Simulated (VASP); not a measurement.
# AlNi (P4/mmm) in VASP: further runs, part 2 of 2

VASP 6.6.1. The steps go on from the part before.

### Step 3. Single point, PBEsol (uniaxial strain along c: -3.0 %)

INCAR

```
SYSTEM = AlNi
PREC = Accurate
ENCUT = 690
EDIFF = 1E-6
ISMEAR = 0
SIGMA = 0.1
LREAL = .False.
LASPH = .True.
NELM = 120
ALGO = Normal
ISIF = 2
LWAVE = .False.
LCHARG = .True.
GGA = PS
LELF = .True.
LVHAR = .True.
NBANDS = 18
GGA_COMPAT = .False.
```

KPOINTS

```
Automatic mesh
0
Gamma
  14 14 14
  0 0 0
```

POSCAR

```
AlNi
1.0
    2.8800444036      0.0000000000      0.0000000000
    0.0000000000      2.8800444036      0.0000000000
    0.0000000000      0.0000000000      2.7833266194
Al Ni
1 1
Direct
    0.0000000000      0.0000000000      0.0000000000
    0.5000000000      0.5000000000      0.5000000000
```

Potentials or basis: VASP PAW PBE potentials, release 64 (Al, Ni_sv_GW).

The run is started by

```console
> cat potpaw_PBE.64/Al/POTCAR potpaw_PBE.64/Ni_sv_GW/POTCAR > POTCAR
> mpirun -np 1 vasp_std > vasp.out
```

OUTCAR:

```text
SYSTEM = AlNi
   PREC = Accurate
   ENCUT = 690
   EDIFF = 1E-6
   ISMEAR = 0
   LREAL = .False.
   LASPH = .True.
   NELM = 120
   ISIF = 2
   GGA = PS

 ion  position               nearest neighbor table
   1  0.000  0.000  0.000-   2 2.47   2 2.47   2 2.47   2 2.47   2 2.47   2 2.47   2 2.47   2 2.47

   2  0.500  0.500  0.500-   1 2.47   1 2.47   1 2.47   1 2.47   1 2.47   1 2.47   1 2.47   1 2.47

  LATTYP: Found a simple tetragonal cell.
 ALAT       =     2.8800444036
 C/A-ratio  =     0.9664179538

  Lattice vectors:

 A1 = (   2.8800444036,   0.0000000000,   0.0000000000)
 A2 = (   0.0000000000,   2.8800444036,   0.0000000000)
 A3 = (   0.0000000000,   0.0000000000,   2.7833266194)

Analysis of symmetry for initial positions (statically):
=====================================================================
 Subroutine PRICEL returns:
 Original cell was already a primitive cell.

 Routine SETGRP: Setting up the symmetry group for a
 simple tetragonal supercell.

 Subroutine GETGRP returns: Found 16 space group operations
 (whereof 16 operations were pure point group operations)
 out of a pool of 16 trial point group operations.

The static configuration has the point symmetry D_4h.

Analysis of symmetry for dynamics (positions and initial velocities):
=====================================================================
 Subroutine PRICEL returns:
 Original cell was already a primitive cell.

 Routine SETGRP: Setting up the symmetry group for a
 simple tetragonal supercell.

 Subroutine GETGRP returns: Found 16 space group operations
 (whereof 16 operations were pure point group operations)
 out of a pool of 16 trial point group operations.

The dynamic configuration has the point symmetry D_4h.

 Subroutine INISYM returns: Found 16 space group operations
 (whereof 16 operations are pure point group operations),
 and found     1 'primitive' translations

----------------------------------------------------------------------------------------

                                     Primitive cell

  volume of cell :      23.0867

  direct lattice vectors                    reciprocal lattice vectors
     2.880044404  0.000000000  0.000000000     0.347216869  0.000000000  0.000000000
     0.000000000  2.880044404  0.000000000     0.000000000  0.347216869  0.000000000
     0.000000000  0.000000000  2.783326619     0.000000000  0.000000000  0.359282304

  length of vectors
     2.880044404  2.880044404  2.783326619     0.347216869  0.347216869  0.359282304

  position of ions in fractional coordinates (direct lattice)
     0.000000000  0.000000000  0.000000000
     0.500000000  0.500000000  0.500000000

  ion indices of the primitive-cell ions
   primitive index   ion index
                 1           1
                 2           2

----------------------------------------------------------------------------------------

 KPOINTS: Automatic mesh

Automatic generation of k-mesh.
 Grid dimensions read from file:
 generate k-points for:   14   14   14

 Generating k-lattice:

  Cartesian coordinates                     Fractional coordinates (reciprocal lattice)
     0.024801205  0.000000000  0.000000000     0.071428571  0.000000000  0.000000000
     0.000000000  0.024801205  0.000000000     0.000000000  0.071428571  0.000000000
     0.000000000  0.000000000  0.025663022     0.000000000  0.000000000  0.071428571

  Length of vectors
     0.024801205  0.024801205  0.025663022

  Shift w.r.t. Gamma in fractional coordinates (k-lattice)
     0.000000000  0.000000000  0.000000000

 Subroutine IBZKPT returns following result:
 ===========================================

 Found    288 irreducible k-points:

 Following reciprocal coordinates:
            Coordinates               Weight
  0.000000  0.000000  0.000000      1.000000
  0.071429  0.000000  0.000000      4.000000
  0.142857  0.000000  0.000000      4.000000
  0.214286  0.000000  0.000000      4.000000
  0.285714  0.000000  0.000000      4.000000
  0.357143  0.000000  0.000000      4.000000
[... 16 lines left out ...]
  0.285714  0.214286  0.000000      8.000000
  0.357143  0.214286  0.000000      8.000000
 [... further k-points ...]
   k-points           NKPTS =    288   k-points in BZ     NKDIM =    288   number of bands    NBANDS=     18
   number of dos      NEDOS =    301   number of ions     NIONS =      2
   total plane-waves  NPLWV =  18816
   dimension x,y,z NGX =    28 NGY =   28 NGZ =   24
   dimension x,y,z NGXF=    56 NGYF=   56 NGZF=   48
   ions per type =               1   1
   NGX,Y,Z   is equivalent  to a cutoff of  16.16, 16.16, 14.34 a.u.
   NGXF,Y,Z  is equivalent  to a cutoff of  32.33, 32.33, 28.67 a.u.
 SYSTEM =  AlNi
   PREC   = accura    normal or accurate (medium, high low for compatibility)
   ISTART =      0    job   : 0-new  1-cont  2-samecut
   ICHARG =      2    charge: 1-file 2-atom 10-const
   ISPIN  =      1    spin polarized calculation?
   LNONCOLLINEAR =      F non collinear calculations
   LSORBIT =      F    spin-orbit coupling
   LASPH  =      T    aspherical Exc in radial PAW
   ENCUT  =  690.0 eV  50.71 Ry    7.12 a.u.   6.17  6.17  5.96*2*pi/ulx,y,z
   NELM   =    120;   NELMIN=  2; NELMDL= -5     # of ELM steps
   EDIFF  = 0.1E-05   stopping-criterion for ELM
   LREAL  =      F    real-space projection
   EDIFFG = 0.1E-04   stopping-criterion for IOM
   NSW    =      0    number of steps for IOM
   IBRION =     -1    ionic relax: 0-MD 1-quasi-New 2-CG
   NFREE  =      0    steps in history (QN), initial steepest desc. (CG)
   ISIF   =      2    stress and relaxation
   ISYM   =      2    0-nonsym 1-usesym 2-fastsym
   POTIM  = 0.5000    time-step for ionic-motion
   TEBEG  =    0.0;   TEEND  =   0.0 temperature during run
   PSTRESS=    0.0 pullay stress
   NELECT =      21.0000    total number of electrons
   NUPDOWN=      -1.0000    fix difference up-down
   EMIN   =  10.00;   EMAX   =-10.00  energy-range for DOS
   EFERMI =   0.00;   METHOD = LEGACY
   ISMEAR =     0;   SIGMA  =   0.10  broadening in eV -4-tet -1-fermi 0-gaus
   EFERMI_NEDOS =   21; number of points for ismear=-14 and -15
   IALGO  =     38    algorithm
   IMIX   =      4    mixing-type and parameters
     AMIX     =   0.40;   BMIX     =  1.00
     AMIX_MAG =   1.60;   BMIX_MAG =  1.00
  volume/ion in A,a.u.               =      11.54        77.90
  Fermi-wavevector in a.u.,A,eV,Ry     =   1.586209  2.997500 34.233062  2.516059
  Thomas-Fermi vector in A             =   2.685555
   LORBIT       =      0    0 simple, 1 ext, 2 COOP (PROOUT), +10 PAW based schemes
   GGA     = PS    functional components
   LHFCALC =     F    Hartree Fock is set to
   AEXX    =    0.0000 exact exchange contribution
   IVDW    =     0    specifies the selected vdW correction
   LEPSILON=     F    determine dielectric tensor
   LRPA    =     F    only Hartree local field effects (RPA)
 non-spin polarized calculation
 Gauss-broadening in eV      SIGMA  =   0.10
  energy-cutoff  :      690.00
  volume of cell :       23.09
 maximum number of plane-waves:       968
 NGX is ok and might be reduce to    28

 number of electron      20.9999983 magnetization

 Free energy of the ion-electron system (eV)
  ---------------------------------------------------
  ext. energy  EPLUGINS =         0.00000000
  ---------------------------------------------------
  free energy    TOTEN  =       -12.50367870 eV

  energy without entropy =      -12.49967596  energy(sigma->0) =      -12.50167733

 E-fermi :   9.6315     XC(G=0): -12.6372

 val. band max:        9.6222211313   @ k =   0.5000   0.3571   0.3571
 cond. band min:       9.6591210090   @ k =   0.1429   0.0000   0.3571
 fundamental gap:      0.0368998777
 Fermi energy:         9.6315035046

 k-point     1 :       0.0000    0.0000    0.0000
  band No.  band energies     occupation
      1     -93.4465      2.00000
      2     -53.9947      2.00000
      3     -53.9902      2.00000
      4     -53.9902      2.00000
      5      -1.7819      2.00000
      6       6.2123      2.00000
[... 10 lines left out ...]
     17      30.4222      0.00000
     18      31.2197      0.00000
[... 463 lines left out ...]
 k-point    24 :       0.3571    0.2143    0.0000
  band No.  band energies     occupation
      1     -93.4448      2.00000
      2     -54.0088      2.00000
      3     -53.9979      2.00000
      4     -53.9924      2.00000
      5       1.2589      2.00000
      6       5.1267      2.00000
[... 10 lines left out ...]
     17      26.2146      0.00000
     18      27.9877      0.00000

 [... further k-points ...]

------------------------ aborting loop because EDIFF is reached ----------------------------------------

  FORCE on cell =-STRESS in cart. coord.  units (eV):
  Direction    XX          YY          ZZ          XY          YZ          ZX
  --------------------------------------------------------------------------------------
  -------------------------------------------------------------------------------------
  Total        0.2304508      0.2304508      0.5780751      0.0000000      0.0000000      0.0000000
  in kB       15.9928613     15.9928613     40.1173559      0.0000000      0.0000000      0.0000000
  external PRESSURE =      24.0343595 kB  Pullay stress =       0.0000000 kB

 VOLUME and BASIS-vectors are now :
 -----------------------------------------------------------------------------
  energy-cutoff  :      690.00
  volume of cell :       23.09
      direct lattice vectors                 reciprocal lattice vectors
     2.880044404  0.000000000  0.000000000     0.347216869  0.000000000  0.000000000
     0.000000000  2.880044404  0.000000000     0.000000000  0.347216869  0.000000000
     0.000000000  0.000000000  2.783326619     0.000000000  0.000000000  0.359282304

 POSITION                                       TOTAL-FORCE (eV/Angst)
 -----------------------------------------------------------------------------------
      0.00000      0.00000      0.00000         0.000000      0.000000      0.000000
      1.44002      1.44002      1.39166         0.000000      0.000000      0.000000
 -----------------------------------------------------------------------------------
    total drift:                                0.000000      0.000000      0.000000

  FREE ENERGIE OF THE ION-ELECTRON SYSTEM (eV)
  ---------------------------------------------------
  free  energy   TOTEN  =       -12.5036787015 eV

  energy  without entropy=      -12.4996759595  energy(sigma->0) =      -12.50167733
```

stdout:

```text
POSCAR found type information on POSCAR AlNi
 POSCAR found :  2 types and       2 ions
 scaLAPACK will be used
 -----------------------------------------------------------------------------
|                                                                             |
|                                                                             |
|     You enforced a specific xc type in the INCAR file but a different       |
|     I HOPE YOU KNOW WHAT YOU ARE DOING!                                     |
|                                                                             |
 -----------------------------------------------------------------------------

 LDA part: xc-table for (Slater+PW92), standard interpolation
 POSCAR, INCAR and KPOINTS ok, starting setup
 FFT: planning ... GRIDC
 FFT: planning ... GRID_SOFT
 FFT: planning ... GRID
 WAVECAR not read
 entering main loop
```

Run time: 2.4 min. Hardware: 1 thread of Intel Xeon Platinum 8488C (Sapphire Rapids), shared host; peak memory 0.34 GiB.

What came out:

```yaml
Free_energy: -12.5037 eV
Pressure: 2.4 GPa
Band_gap_on_the_k_mesh: zero (an odd number of electrons rules out a gap without spin polarisation)
```

Stress tensor (GPa, compression positive):
```
1.60 0.00 0.00
0.00 1.60 0.00
0.00 0.00 4.01
```

Caveat: the cell differs from its parent crystal (uniaxial strain along c: -3.0 %); the PAW data sets were made with another functional, which shifts forces and pressure a little.

The gap in the log of VASP goes by the Fermi energy; the results here count the filled bands.